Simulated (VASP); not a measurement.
Hf, 2 atoms in the cell. Symmetry: P6_3/mmc, No. 194, hexagonal system. Conventional cell: a = 3.160 Å, b = 3.160 Å, c = 4.996 Å, α = 90.00°, β = 90.00°, γ = 120.00°. Within 4.1 Å of Hf (site symmetry -6m2) lie 12 Hf at 3.09 to 3.16 Å. 

* Program: VASP 6.6.1
* Task: single point
* Functional: PBEsol
* Potentials or basis: VASP PAW PBE potentials, release 64 (Hf_pv)
* Cutoff: 500 eV
* k mesh: 15 × 15 × 8
* Occupations: gaussian, width 0.1 eV
* Spin: no spin polarisation
* Dipole correction: no
* Further INCAR settings: ALGO = Normal; EDIFF = 1e-06; NBANDS = 17

Potentials or basis: VASP PAW PBE potentials, release 64 (Hf_pv).

The run is started by

```console
$ cat potpaw_PBE.64/Hf_pv/POTCAR > POTCAR
$ mpirun -np 1 vasp_std > vasp.out
```

Hardware: 1 thread of Intel Xeon 8481C (shared host).

**Question.** How long does it take, and how much memory?

**Answer.** It took 110 s on 1 thread of Intel Xeon 8481C, on a shared host, peak memory 0.21 GiB. Counts: scf iterations 12, k points 135.
